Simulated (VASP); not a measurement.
# BiB (P6_3mc) in VASP: relaxation of cell and atoms with PBE

Aim: the relaxation of cell and atoms of BiB with PBE.

Everything below comes from runs of VASP 6.6.1. Logs are shortened: lines on timing, memory, paths and dates and some standing lists are left out, and cuts for length are marked.

## 1. The cell of the first run

The structure is hexagonal, space group P6_3mc (No. 186). Conventional cell: a = 3.786 Å, b = 3.786 Å, c = 12.364 Å, α = 90.00°, β = 90.00°, γ = 120.00°. Within 3.1 Å of B (site symmetry 3m) lie 4 Bi at 2.32 Å. B (site symmetry 3m) has 4 Bi at 2.32 Å within 3.1 Å. Within 3.1 Å of Bi (site symmetry 3m) lie 4 B at 2.32 Å. Bi (site symmetry 3m) has 4 B at 2.32 Å within 3.1 Å.

## 2. Relaxation of cell and atoms, PBE

Contents of INCAR:

```
  PREC = Accurate
  ENCUT = 600
  EDIFF = 1E-6
  ISMEAR = -1
  SIGMA = 0.02
  LREAL = F
  LASPH = T
  NELM = 60
  ALGO = Normal
  ISIF = 3
  LWAVE = F
  LCHARG = F
  GGA = PE
  IBRION = 2
  NSW = 80
  EDIFFG = -0.005
  KPAR = 4
```

Contents of KPOINTS:

```
regular mesh
0
Gamma
  12 12 2
```

Contents of POSCAR:

```
BiB
1.0
    3.7856047478      0.0000000000      0.0000000000
   -1.8928023739      3.2784298803      0.0000000000
    0.0000000000      0.0000000000     12.3637851064
B Bi
4 4
Direct
    0.0000000000      0.0000000000      0.0000000000
    0.3333333333      0.6666666667      0.2500000000
    0.0000000000      0.0000000000      0.5000000000
    0.6666666667      0.3333333333      0.7500000000
    0.0000000000      0.0000000000      0.1875000000
    0.3333333333      0.6666666667      0.4375000000
    0.0000000000      0.0000000000      0.6875000000
    0.6666666667      0.3333333333      0.9375000000
```

Potentials or basis: VASP PAW PBE potentials, release 64 (B, Bi_d).

Run with:

```sh
> cat potpaw_PBE.64/B/POTCAR potpaw_PBE.64/Bi_d/POTCAR > POTCAR
> mpirun -np 4 vasp_std > vasp.out
```

OUTCAR:

```text
PREC = Accurate
   ENCUT = 600
   EDIFF = 1E-6
   ISMEAR = -1
   LREAL = F
   LASPH = T
   NELM = 60
   ISIF = 3
   GGA = PE
   IBRION = 2
   NSW = 80
   EDIFFG = -0.005

 ion  position               nearest neighbor table
   1  0.000  0.000  0.000-   8 2.32   8 2.32   8 2.32   5 2.32
   2  0.333  0.667  0.250-   5 2.32   5 2.32   5 2.32   6 2.32
   3  0.000  0.000  0.500-   6 2.32   6 2.32   6 2.32   7 2.32
   4  0.667  0.333  0.750-   7 2.32   7 2.32   7 2.32   8 2.32
   5  0.000  0.000  0.188-   2 2.32   2 2.32   2 2.32   1 2.32   8 3.79   6 3.79   8 3.79   6 3.79
                             6 3.79   8 3.79
   6  0.333  0.667  0.438-   3 2.32   3 2.32   3 2.32   2 2.32   7 3.79   5 3.79   7 3.79   5 3.79
                             5 3.79   7 3.79
   7  0.000  0.000  0.688-   4 2.32   4 2.32   4 2.32   3 2.32   8 3.79   6 3.79   8 3.79   6 3.79
                             8 3.79   6 3.79
   8  0.667  0.333  0.938-   1 2.32   1 2.32   1 2.32   4 2.32   7 3.79   5 3.79   5 3.79   7 3.79
                             7 3.79   5 3.79

  LATTYP: Found a hexagonal cell.
 ALAT       =     3.7856047478
 C/A-ratio  =     3.2660000000

  Lattice vectors:

 A1 = (   3.7856047478,   0.0000000000,   0.0000000000)
 A2 = (  -1.8928023739,   3.2784298803,   0.0000000000)
 A3 = (   0.0000000000,   0.0000000000,  12.3637851064)

Analysis of symmetry for initial positions (statically):
=====================================================================
 Subroutine PRICEL returns:
 Original cell was already a primitive cell.

 Routine SETGRP: Setting up the symmetry group for a
 hexagonal supercell.

 Subroutine GETGRP returns: Found 12 space group operations
 (whereof  6 operations were pure point group operations)
 out of a pool of 24 trial point group operations.

The static configuration has the point symmetry C_3v.
 The point group associated with its full space group is C_6v.

Analysis of symmetry for dynamics (positions and initial velocities):
=====================================================================
 Subroutine PRICEL returns:
 Original cell was already a primitive cell.

 Routine SETGRP: Setting up the symmetry group for a
 hexagonal supercell.

 Subroutine GETGRP returns: Found 12 space group operations
 (whereof  6 operations were pure point group operations)
 out of a pool of 24 trial point group operations.

The dynamic configuration has the point symmetry C_3v.
 The point group associated with its full space group is C_6v.

 Subroutine INISYM returns: Found 12 space group operations
 (whereof  6 operations are pure point group operations),
 and found     1 'primitive' translations

----------------------------------------------------------------------------------------

                                     Primitive cell

  volume of cell :     153.4450

  direct lattice vectors                    reciprocal lattice vectors
     3.785604748  0.000000000  0.000000000     0.264158587  0.152512031  0.000000000
    -1.892802374  3.278429880  0.000000000     0.000000000  0.305024062  0.000000000
     0.000000000  0.000000000 12.363785106     0.000000000  0.000000000  0.080881380

  length of vectors
     3.785604748  3.785604748 12.363785106     0.305024062  0.305024062  0.080881380

  position of ions in fractional coordinates (direct lattice)
     0.000000000  0.000000000  0.000000000
     0.333333333  0.666666667  0.250000000
     0.000000000  0.000000000  0.500000000
     0.666666667  0.333333333  0.750000000
     0.000000000  0.000000000  0.187500000
     0.333333333  0.666666667  0.437500000
     0.000000000  0.000000000  0.687500000
     0.666666667  0.333333333  0.937500000

  ion indices of the primitive-cell ions
   primitive index   ion index
                 1           1
                 2           2
                 3           3
                 4           4
                 5           5
                 6           6
                 7           7
                 8           8

----------------------------------------------------------------------------------------

 KPOINTS: regular mesh

Automatic generation of k-mesh.
 Grid dimensions read from file:
 generate k-points for:   12   12    2

 Generating k-lattice:

  Cartesian coordinates                     Fractional coordinates (reciprocal lattice)
     0.022013216  0.012709336  0.000000000     0.083333333  0.000000000  0.000000000
     0.000000000  0.025418672  0.000000000     0.000000000  0.083333333  0.000000000
     0.000000000  0.000000000  0.040440690     0.000000000  0.000000000  0.500000000

  Length of vectors
     0.025418672  0.025418672  0.040440690

  Shift w.r.t. Gamma in fractional coordinates (k-lattice)
     0.000000000  0.000000000  0.000000000

 Subroutine IBZKPT returns following result:
 ===========================================

 Found     38 irreducible k-points:

 Following reciprocal coordinates:
            Coordinates               Weight
  0.000000  0.000000  0.000000      1.000000
  0.083333 -0.000000  0.000000      6.000000
  0.166667 -0.000000  0.000000      6.000000
  0.250000 -0.000000  0.000000      6.000000
  0.333333 -0.000000  0.000000      6.000000
  0.416667  0.000000  0.000000      6.000000
[... 16 lines left out ...]
  0.250000 -0.000000  0.500000      6.000000
  0.333333 -0.000000  0.500000      6.000000
 [... further k-points ...]
   k-points           NKPTS =     38   k-points in BZ     NKDIM =     38   number of bands    NBANDS=     43
   number of dos      NEDOS =    301   number of ions     NIONS =      8
   total plane-waves  NPLWV =  90000
   dimension x,y,z NGX =    30 NGY =   30 NGZ =  100
   dimension x,y,z NGXF=    60 NGYF=   60 NGZF=  200
   ions per type =               4   4
   NGX,Y,Z   is equivalent  to a cutoff of  13.17, 13.17, 13.45 a.u.
   NGXF,Y,Z  is equivalent  to a cutoff of  26.35, 26.35, 26.89 a.u.
 SYSTEM =  unknown system
   PREC   = accura    normal or accurate (medium, high low for compatibility)
   ISTART =      0    job   : 0-new  1-cont  2-samecut
   ICHARG =      2    charge: 1-file 2-atom 10-const
   ISPIN  =      1    spin polarized calculation?
   LNONCOLLINEAR =      F non collinear calculations
   LSORBIT =      F    spin-orbit coupling
   LASPH  =      T    aspherical Exc in radial PAW
   ENCUT  =  600.0 eV  44.10 Ry    6.64 a.u.   7.56  7.56 24.69*2*pi/ulx,y,z
   NELM   =     60;   NELMIN=  2; NELMDL= -5     # of ELM steps
   EDIFF  = 0.1E-05   stopping-criterion for ELM
   LREAL  =      F    real-space projection
   EDIFFG = -.5E-02   stopping-criterion for IOM
   NSW    =     80    number of steps for IOM
   IBRION =      2    ionic relax: 0-MD 1-quasi-New 2-CG
   NFREE  =      1    steps in history (QN), initial steepest desc. (CG)
   ISIF   =      3    stress and relaxation
   ISYM   =      2    0-nonsym 1-usesym 2-fastsym
   POTIM  = 0.5000    time-step for ionic-motion
   TEBEG  =    0.0;   TEEND  =   0.0 temperature during run
   PSTRESS=    0.0 pullay stress
   NELECT =      72.0000    total number of electrons
   NUPDOWN=      -1.0000    fix difference up-down
   EMIN   =  10.00;   EMAX   =-10.00  energy-range for DOS
   EFERMI =   0.00;   METHOD = LEGACY
   ISMEAR =    -1;   SIGMA  =   0.02  broadening in eV -4-tet -1-fermi 0-gaus
   EFERMI_NEDOS =   21; number of points for ismear=-14 and -15
   IALGO  =     38    algorithm
   IMIX   =      4    mixing-type and parameters
     AMIX     =   0.40;   BMIX     =  1.00
     AMIX_MAG =   1.60;   BMIX_MAG =  1.00
  volume/ion in A,a.u.               =      19.18       129.44
  Fermi-wavevector in a.u.,A,eV,Ry     =   1.272140  2.403995 22.018843  1.618339
  Thomas-Fermi vector in A             =   2.405034
   LORBIT       =      0    0 simple, 1 ext, 2 COOP (PROOUT), +10 PAW based schemes
   GGA     = PE    functional components
   LHFCALC =     F    Hartree Fock is set to
   AEXX    =    0.0000 exact exchange contribution
   IVDW    =     0    specifies the selected vdW correction
   LEPSILON=     F    determine dielectric tensor
   LRPA    =     F    only Hartree local field effects (RPA)
 conjugate gradient relaxation of ions
 non-spin polarized calculation
  energy-cutoff  :      600.00
  volume of cell :      153.44
 maximum number of plane-waves:      5154
   NGX = 15   NGY = 15   NGZ = 49

--------------------------------------- Ionic step        1  -------------------------------------------

 number of electron      71.9999995 magnetization

 Free energy of the ion-electron system (eV)
  ---------------------------------------------------
  ext. energy  EPLUGINS =         0.00000000
  ---------------------------------------------------
  free energy    TOTEN  =       -35.62397207 eV

  energy without entropy =      -35.62397203  energy(sigma->0) =      -35.62397205

 E-fermi :   8.3581     XC(G=0): -10.3782

 val. band max:        8.1137113921   @ k =   0.0000   0.0000   0.0000
 cond. band min:       8.5893261494   @ k =   0.0000   0.0000   0.0000
 fundamental gap:      0.4756147573
 Fermi energy:         8.3581299504

 k-point     1 :       0.0000    0.0000    0.0000
  band No.  band energies     occupation
      1     -15.2390      2.00000
      2     -15.2380      2.00000
      3     -15.2269      2.00000
      4     -15.2269      2.00000
      5     -15.2232      2.00000
      6     -15.2232      2.00000
[... 1214 lines left out ...]
  FREE ENERGIE OF THE ION-ELECTRON SYSTEM (eV)
  ---------------------------------------------------
  free  energy   TOTEN  =       -35.9651427177 eV

  energy  without entropy=      -35.9651163484  energy(sigma->0) =      -35.96512953

[... ionic steps 4 to 10 ...]

--------------------------------------- Ionic step       11  -------------------------------------------

 number of electron      72.0000031 magnetization

------------------------ aborting loop because EDIFF is reached ----------------------------------------

  FORCE on cell =-STRESS in cart. coord.  units (eV):
  Direction    XX          YY          ZZ          XY          YZ          ZX
  --------------------------------------------------------------------------------------
  -------------------------------------------------------------------------------------
  Total       -0.0031351     -0.0031351     -0.0277481      0.0000000      0.0000000      0.0000000
  in kB       -0.0299126     -0.0299126     -0.2647513      0.0000000      0.0000000      0.0000000
  external PRESSURE =      -0.1081922 kB  Pullay stress =       0.0000000 kB
[... 69 lines left out ...]
  energy  without entropy=      -35.9657303758  energy(sigma->0) =      -35.96574411

--------------------------------------- Ionic step       13  -------------------------------------------

 number of electron      72.0000030 magnetization

 Free energy of the ion-electron system (eV)
  ---------------------------------------------------
  ext. energy  EPLUGINS =         0.00000000
  ---------------------------------------------------
  free energy    TOTEN  =       -35.96575778 eV

  energy without entropy =      -35.96573038  energy(sigma->0) =      -35.96574408

 E-fermi :   7.0939     XC(G=0):  -9.9586

 val. band max:        6.9994612045   @ k =   0.0000   0.0000   0.0000
 cond. band min:       7.1768021771   @ k =   0.0000   0.0000   0.0000
 fundamental gap:      0.1773409726
 Fermi energy:         7.0939075701

 k-point     1 :       0.0000    0.0000    0.0000
  band No.  band energies     occupation
      1     -16.1483      2.00000
      2     -16.1472      2.00000
      3     -16.1431      2.00000
      4     -16.1431      2.00000
      5     -16.1401      2.00000
      6     -16.1401      2.00000
[... 1130 lines left out ...]
  FREE ENERGIE OF THE ION-ELECTRON SYSTEM (eV)
  ---------------------------------------------------
  free  energy   TOTEN  =       -35.9657577825 eV

  energy  without entropy=      -35.9657303841  energy(sigma->0) =      -35.96574408

 reached required accuracy - stopping structural energy minimisation
```

It took 7.7 min on 4 MPI ranks of AMD EPYC 7R43 (Zen 3), shared host; peak memory 0.43 GiB.

What came out:

| Quantity | Value |
| --- | --- |
| Free energy | -35.9658 eV |
| Relaxed volume | 20.99 Å³/atom |
| Relaxed cell | a = 3.895 Å, b = 3.895 Å, c = 12.777 Å, α = 90.00°, β = 90.00°, γ = 120.00° |
| Space group after relaxing (to 0.1 Å) | P6_3mc (No. 186) |
| Energy gained by relaxing | 42.7 meV/atom |
| Ionic steps | 13 |
| Pressure after relaxing | 0.0 GPa |
| Largest force after relaxing | 0.005 eV/Å |
| Band gap on the k mesh | 0.18 eV |

Forces in eV/Å, atoms in the order of the input:
```
B    0.000  0.000  0.001
B    0.000  0.000 -0.003
B    0.000  0.000  0.001
B    0.000  0.000 -0.003
Bi   0.000  0.000  0.005
Bi   0.000  0.000 -0.003
Bi   0.000  0.000  0.005
Bi   0.000  0.000 -0.003
```

Step by step:
| step | energy change (eV) | largest force (eV/Å) | pressure (GPa) | volume (Å³) |
| --- | --- | --- | --- | --- |
| 1 | 0.0000 | 0.1209 | 8.15 | 153.44 |
| 2 | -0.2575 | 0.0653 | -3.12 | 176.16 |
| 3 | -0.3412 | 0.0674 | -0.01 | 167.94 |
| 4 | -0.3410 | 0.0673 | -0.14 | 168.24 |
| 5 | -0.3417 | 0.0257 | 0.04 | 167.83 |
| 6 | -0.3417 | 0.0206 | 0.05 | 167.75 |
| 7 | -0.3417 | 0.0201 | 0.07 | 167.73 |
| 8 | -0.3417 | 0.0201 | 0.08 | 167.74 |
| 9 | -0.3418 | 0.0084 | 0.05 | 167.89 |
| 10 | -0.3418 | 0.0101 | 0.00 | 167.94 |
| 11 | -0.3418 | 0.0071 | -0.01 | 167.92 |
| 12 | -0.3418 | 0.0065 | 0.00 | 167.90 |
| 13 | -0.3418 | 0.0049 | -0.01 | 167.90 |

Final structure:
```xyz
8
Lattice="3.8953 0.0000 0.0000 -1.9477 3.3734 0.0000 0.0000 0.0000 12.7771" Properties=species:S:1:pos:R:3 pbc="T T T"
B     0.0000    0.0000    0.0078
B     0.0000    2.2490    3.1873
B     0.0000    0.0000    6.3963
B     1.9477    1.1245    9.5758
Bi    0.0000    0.0000    2.3902
Bi    0.0000    2.2490    5.5947
Bi    0.0000    0.0000    8.7787
Bi    1.9477    1.1245   11.9833
```

Caveat: spin-orbit coupling is left out, which moves the levels of the heavy elements. A k mesh can miss the band edges.
